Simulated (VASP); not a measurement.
# SnS2 in VASP: a series of runs, part 2 of 2

VASP 6.6.1.

## Step 4: Single point, PBE+D3(BJ)

File INCAR:

```
SYSTEM = SnS2
  ALGO = Normal
  DIPOL = 0.5 0.5 0.500
  EDIFF = 1E-6
  ENCUT = 400
  GGA = PE
  GGA_COMPAT = .FALSE.
  IDIPOL = 3
  ISIF = 2
  ISMEAR = 0
  IVDW = 12
  LASPH = .TRUE.
  LCHARG = .TRUE.
  LDIPOL = .TRUE.
  LELF = .TRUE.
  LREAL = .FALSE.
  LVACPOTAV = .TRUE.
  LVHAR = .TRUE.
  LWAVE = .FALSE.
  NBANDS = 20
  NELM = 120
  NELMDL = -8
  PREC = Accurate
  SIGMA = 0.02
```

File KPOINTS:

```
k-points
0
G
  9 9 1
  0 0 0
```

File POSCAR:

```
SnS2
1.0
    3.8850000000      0.0000000000      0.0000000000
   -1.9425000000      3.3645086937      0.0000000000
    0.0000000000      0.0000000000     31.9155374534
S Sn
2 1
Direct
    0.0000000000      0.0000000000      0.4510883440
    0.6666666667      0.3333333333      0.5489403700
    0.3333333333      0.6666666667      0.5000147224
```

Potentials or basis: VASP PAW PBE potentials, release 64 (S, Sn_d).

The run is started by

```sh
cat potpaw_PBE.64/S/POTCAR potpaw_PBE.64/Sn_d/POTCAR > POTCAR
mpirun -np 1 vasp_std > vasp.out
```

OUTCAR:

```text
SYSTEM = SnS2
   EDIFF = 1E-6
   ENCUT = 400
   GGA = PE
   ISIF = 2
   ISMEAR = 0
   IVDW = 12
   LASPH = .TRUE.
   LREAL = .FALSE.
   NELM = 120
   NELMDL = -8
   PREC = Accurate
 IVDW          = 12

 ion  position               nearest neighbor table
   1  0.000  0.000  0.451-   3 2.73   3 2.73   3 2.73
   2  0.667  0.333  0.549-   3 2.73   3 2.73   3 2.73
   3  0.333  0.667  0.500-   2 2.73   2 2.73   2 2.73   1 2.73   1 2.73   1 2.73

  LATTYP: Found a hexagonal cell.
 ALAT       =     3.8850000000
 C/A-ratio  =     8.2150675556

  Lattice vectors:

 A1 = (   3.8850000000,   0.0000000000,   0.0000000000)
 A2 = (  -1.9425000000,   3.3645086937,   0.0000000000)
 A3 = (   0.0000000000,   0.0000000000,  31.9155374534)

Analysis of symmetry for initial positions (statically):
=====================================================================
 Subroutine PRICEL returns:
 Original cell was already a primitive cell.

 Routine SETGRP: Setting up the symmetry group for a
 hexagonal supercell.

 Subroutine GETGRP returns: Found 12 space group operations
 (whereof  6 operations were pure point group operations)
 out of a pool of 24 trial point group operations.

The static configuration has the point symmetry C_3v.
 The point group associated with its full space group is D_3d.

Analysis of symmetry for dynamics (positions and initial velocities):
=====================================================================
 Subroutine PRICEL returns:
 Original cell was already a primitive cell.

 Routine SETGRP: Setting up the symmetry group for a
 hexagonal supercell.

 Subroutine GETGRP returns: Found 12 space group operations
 (whereof  6 operations were pure point group operations)
 out of a pool of 24 trial point group operations.

The dynamic configuration has the point symmetry C_3v.
 The point group associated with its full space group is D_3d.
[... 110 lines left out ...]
  Fermi-wavevector in a.u.,A,eV,Ry     =   0.649074  1.226572  5.732098  0.421297
  Thomas-Fermi vector in A             =   1.717913
   LORBIT       =      0    0 simple, 1 ext, 2 COOP (PROOUT), +10 PAW based schemes
   GGA     = PE    functional components
   LHFCALC =     F    Hartree Fock is set to
   AEXX    =    0.0000 exact exchange contribution
   IVDW    =    12    specifies the selected vdW correction
   LEPSILON=     F    determine dielectric tensor
   LRPA    =     F    only Hartree local field effects (RPA)
 non-spin polarized calculation
 Gauss-broadening in eV      SIGMA  =   0.02
  energy-cutoff  :      400.00
  volume of cell :      417.17
 maximum number of plane-waves:      7621
 NGX is ok and might be reduce to    28
   NGX = 13   NGY = 13   NGZ =105

 dipolmoment           0.000000      0.000000     -0.000000 electrons x Angstroem

 number of electron      25.9999999 magnetization

 dipolmoment           0.000000      0.000000      0.000157 electrons x Angstroem

 Free energy of the ion-electron system (eV)
  ---------------------------------------------------
  ext. energy  EPLUGINS =         0.00000000
  ---------------------------------------------------
  free energy    TOTEN  =       -12.89900252 eV

  energy without entropy =      -12.89900252  energy(sigma->0) =      -12.89900252

 E-fermi :  -4.8779     XC(G=0):  -2.0257

 val. band max:       -5.0359185239   @ k =   0.1111  -0.0000   0.0000
 cond. band min:      -3.7793255530   @ k =   0.4444  -0.0000   0.0000
 fundamental gap:      1.2565929709
 Fermi energy:        -4.8779322913

 k-point     1 :       0.0000    0.0000    0.0000
  band No.  band energies     occupation
      1     -25.7597      2.00000
      2     -25.7597      2.00000
      3     -25.7479      2.00000
      4     -25.7330      2.00000
      5     -25.7330      2.00000
      6     -17.3518      2.00000
[... 265 lines left out ...]
     19       3.9995      0.00000
     20       4.0004      0.00000

------------------------ aborting loop because EDIFF is reached ----------------------------------------

 vacuum level on the upper side and lower side of the slab       (xc-potential included)        -0.139        -0.140

 Edisp (eV)   -0.60201

 E8    (eV) :    -0.2641

  FORCE on cell =-STRESS in cart. coord.  units (eV):
  Direction    XX          YY          ZZ          XY          YZ          ZX
  --------------------------------------------------------------------------------------
  -------------------------------------------------------------------------------------
  Total      -4.67377    -4.67377    -3.79390     0.00000     0.00000     0.00000
  in kB     -17.94993   -17.94993   -14.57073     0.00000     0.00000     0.00000
  external pressure =      -16.82 kB  Pullay stress =        0.00 kB

 VOLUME and BASIS-vectors are now :
 -----------------------------------------------------------------------------
  energy-cutoff  :      400.00
  volume of cell :      417.17
      direct lattice vectors                 reciprocal lattice vectors
     3.885000000  0.000000000  0.000000000     0.257400257  0.148610108  0.000000000
    -1.942500000  3.364508694  0.000000000     0.000000000  0.297220216  0.000000000
     0.000000000  0.000000000 31.915537453     0.000000000  0.000000000  0.031332701

 POSITION                                       TOTAL-FORCE (eV/Angst)
 -----------------------------------------------------------------------------------
      0.00000      0.00000     14.39673        -0.000000      0.000000      1.206733
      1.94250      1.12150     17.51973         0.000000      0.000000     -1.206733
     -0.00000      2.24301     15.95824        -0.000000      0.000000      0.000000
 -----------------------------------------------------------------------------------
    total drift:                               -0.000001      0.000000      0.021267

  FREE ENERGIE OF THE ION-ELECTRON SYSTEM (eV)
  ---------------------------------------------------
  free  energy   TOTEN  =       -13.5010078793 eV

  energy  without entropy=      -13.5010078793  energy(sigma->0) =      -13.50100788

 vacuum level on the upper side and lower side of the slab         1.865         1.863
```

stdout:

```text
POSCAR found type information on POSCAR S Sn
 POSCAR found :  2 types and       3 ions
 scaLAPACK will be used
 LDA part: xc-table for (Slater+PW92), standard interpolation
 POSCAR, INCAR and KPOINTS ok, starting setup
 FFT: planning ... GRIDC
 FFT: planning ... GRID_SOFT
 FFT: planning ... GRID
 WAVECAR not read
 entering main loop
```

It took 1.9 min on 1 thread of Intel Xeon Platinum 8259CL at 2.50GHz (Skylake/Cascade Lake), shared host; peak memory 0.4 GiB.

What came out:

- Free energy: -13.5010 eV
- Largest force: 1.207 eV/Å
- Band gap on the k mesh: 1.26 eV (least direct gap 1.44 eV)
- Dispersion energy per atom: -0.201 eV
- Ionisation potential of the upper face: 6.90 eV

Forces in eV/Å, atoms in the order of the input:
```
S    0.000  0.000  1.207
S    0.000  0.000 -1.207
Sn   0.000  0.000  0.000
```

Caveat: spin-orbit coupling is left out, which moves the levels of the heavy elements.

## Step 5: Single point, PBE+D3(BJ)

File INCAR:

```
  PREC = Accurate
  ENCUT = 400
  EDIFF = 1E-6
  ISMEAR = 1
  SIGMA = 0.02
  LREAL = False
  LASPH = True
  NELM = 120
  ALGO = Normal
  ISIF = 2
  LWAVE = False
  LCHARG = False
  LDIPOL = True
  IDIPOL = 3
  DIPOL = 0.5 0.5 0.500
  GGA = PE
  IVDW = 12
  NBANDS = 20
  GGA_COMPAT = False
  NELMDL = -8
```

File KPOINTS:

```
regular mesh
0
Gamma
  9 9 1
```

File POSCAR:

```
SnS2
1.0
    3.8850000000      0.0000000000      0.0000000000
   -1.9425000000      3.3645086937      0.0000000000
    0.0000000000      0.0000000000     31.9155374534
S Sn
2 1
Direct
    0.0000000000      0.0000000000      0.4535166283
    0.6666666667      0.3333333333      0.5465120856
    0.3333333333      0.6666666667      0.5000147042
```

Potentials or basis: VASP PAW PBE potentials, release 64 (S, Sn_d).

The run is started by

```sh
cat potpaw_PBE.64/S/POTCAR potpaw_PBE.64/Sn_d/POTCAR > POTCAR
mpirun -np 1 vasp_std > vasp.out
```

OUTCAR:

```text
PREC = Accurate
   ENCUT = 400
   EDIFF = 1E-6
   ISMEAR = 1
   LREAL = False
   LASPH = True
   NELM = 120
   ISIF = 2
   GGA = PE
   IVDW = 12
   NELMDL = -8
 IVDW          = 12

 ion  position               nearest neighbor table
   1  0.000  0.000  0.454-   3 2.69   3 2.69   3 2.69
   2  0.667  0.333  0.547-   3 2.69   3 2.69   3 2.69
   3  0.333  0.667  0.500-   2 2.69   2 2.69   2 2.69   1 2.69   1 2.69   1 2.69

  LATTYP: Found a hexagonal cell.
 ALAT       =     3.8850000000
 C/A-ratio  =     8.2150675556

  Lattice vectors:

 A1 = (   3.8850000000,   0.0000000000,   0.0000000000)
 A2 = (  -1.9425000000,   3.3645086937,   0.0000000000)
 A3 = (   0.0000000000,   0.0000000000,  31.9155374534)

Analysis of symmetry for initial positions (statically):
=====================================================================
 Subroutine PRICEL returns:
 Original cell was already a primitive cell.

 Routine SETGRP: Setting up the symmetry group for a
 hexagonal supercell.

 Subroutine GETGRP returns: Found 12 space group operations
 (whereof  6 operations were pure point group operations)
 out of a pool of 24 trial point group operations.

The static configuration has the point symmetry C_3v.
 The point group associated with its full space group is D_3d.

Analysis of symmetry for dynamics (positions and initial velocities):
=====================================================================
 Subroutine PRICEL returns:
 Original cell was already a primitive cell.

 Routine SETGRP: Setting up the symmetry group for a
 hexagonal supercell.

 Subroutine GETGRP returns: Found 12 space group operations
 (whereof  6 operations were pure point group operations)
 out of a pool of 24 trial point group operations.

The dynamic configuration has the point symmetry C_3v.
 The point group associated with its full space group is D_3d.

 Subroutine INISYM returns: Found 12 space group operations
 (whereof  6 operations are pure point group operations),
 and found     1 'primitive' translations

[... 109 lines left out ...]
   LHFCALC =     F    Hartree Fock is set to
   AEXX    =    0.0000 exact exchange contribution
   IVDW    =    12    specifies the selected vdW correction
   LEPSILON=     F    determine dielectric tensor
   LRPA    =     F    only Hartree local field effects (RPA)
 non-spin polarized calculation
 Methfessel and Paxton  Order N= 1 SIGMA  =   0.02
  energy-cutoff  :      400.00
  volume of cell :      417.17
 maximum number of plane-waves:      7621
 NGX is ok and might be reduce to    28
   NGX = 13   NGY = 13   NGZ =105

 dipolmoment           0.000000      0.000000     -0.000000 electrons x Angstroem

 number of electron      25.9999998 magnetization

 dipolmoment           0.000000      0.000000      0.000150 electrons x Angstroem

 Free energy of the ion-electron system (eV)
  ---------------------------------------------------
  ext. energy  EPLUGINS =         0.00000000
  ---------------------------------------------------
  free energy    TOTEN  =       -13.03180282 eV

  energy without entropy =      -13.03207713  energy(sigma->0) =      -13.03189426

 E-fermi :  -5.1314     XC(G=0):  -1.9940

 val. band max:       -5.1456756177   @ k =   0.2222  -0.0000   0.0000
 cond. band min:      -3.6551718309   @ k =   0.4444  -0.0000   0.0000
 fundamental gap:      1.4905037868
 Fermi energy:        -5.1313969781

 k-point     1 :       0.0000    0.0000    0.0000
  band No.  band energies     occupation
      1     -25.7762      2.00000
      2     -25.7762      2.00000
      3     -25.7722      2.00000
      4     -25.7506      2.00000
      5     -25.7506      2.00000
      6     -17.5978      2.00000
[... 265 lines left out ...]
     19       3.8412      0.00000
     20       3.8419      0.00000

------------------------ aborting loop because EDIFF is reached ----------------------------------------

 vacuum level on the upper side and lower side of the slab       (xc-potential included)        -0.006        -0.008

 Edisp (eV)   -0.61245

 E8    (eV) :    -0.2687

  FORCE on cell =-STRESS in cart. coord.  units (eV):
  Direction    XX          YY          ZZ          XY          YZ          ZX
  --------------------------------------------------------------------------------------
  -------------------------------------------------------------------------------------
  Total      -4.16803    -4.16803    -1.90853    -0.00000     0.00000     0.00000
  in kB     -16.00762   -16.00762    -7.32985    -0.00000     0.00000     0.00000
  external pressure =      -13.12 kB  Pullay stress =        0.00 kB

 VOLUME and BASIS-vectors are now :
 -----------------------------------------------------------------------------
  energy-cutoff  :      400.00
  volume of cell :      417.17
      direct lattice vectors                 reciprocal lattice vectors
     3.885000000  0.000000000  0.000000000     0.257400257  0.148610108  0.000000000
    -1.942500000  3.364508694  0.000000000     0.000000000  0.297220216  0.000000000
     0.000000000  0.000000000 31.915537453     0.000000000  0.000000000  0.031332701

 POSITION                                       TOTAL-FORCE (eV/Angst)
 -----------------------------------------------------------------------------------
      0.00000      0.00000     14.47423         0.000000      0.000000      0.634555
      1.94250      1.12150     17.44223        -0.000000     -0.000000     -0.634555
     -0.00000      2.24301     15.95824        -0.000000     -0.000000      0.000000
 -----------------------------------------------------------------------------------
    total drift:                               -0.000001      0.000000      0.020569

  FREE ENERGIE OF THE ION-ELECTRON SYSTEM (eV)
  ---------------------------------------------------
  free  energy   TOTEN  =       -13.6442574371 eV

  energy  without entropy=      -13.6445317498  energy(sigma->0) =      -13.64434887

 vacuum level on the upper side and lower side of the slab         1.860         1.858
```

It took 1.8 min on 1 thread of Intel Xeon Platinum 8259CL at 2.50GHz (Skylake/Cascade Lake), shared host; peak memory 0.39 GiB.

Results:

```
Free energy                : -13.6443 eV
Largest force              : 0.635 eV/Å
Band gap on the k mesh     : 1.49 eV (least direct gap 1.62 eV)
Dispersion energy per atom : -0.204 eV
```

Forces in eV/Å, atoms in the order of the input:
```
S    0.000  0.000  0.635
S    0.000  0.000 -0.635
Sn   0.000  0.000  0.000
```

Levels at points of the mesh, in eV from the valence-band top:
```
           k point  band 10  band 11  band 12  band 13  band 14  band 15  band 16  band 17
(0.00, 0.00, 0.00)    -0.44    -0.33    -0.12    -0.12     1.73     3.50     5.10     5.10
```

Caveat: spin-orbit coupling is left out, which moves the levels of the heavy elements.

## Step 6: Overview

| cell | smearing | gap on the mesh (eV) | largest force (eV/Å) |
| --- | --- | --- | --- |
| as given, atomic positions A | gaussian 0.02 eV | 1.55 | 0.02 |
| as given, atomic positions B | gaussian 0.02 eV | 1.49 | 0.63 |
| as given, atomic positions C | gaussian 0.02 eV | 1.26 | 1.21 |
| as given, atomic positions B | methfessel-paxton 0.02 eV | 1.49 | 0.63 |

Alike in all rows: task single point; level PBE+D3(BJ); potentials or basis VASP PAW PBE potentials, release 64 (S, Sn_d); no spin polarisation; k mesh 9 × 9 × 1; cutoff (eV) 400.

Caveats: spin-orbit coupling is left out, which moves the levels of the heavy elements.

Absolute energies hang on the potentials; compare differences alone.
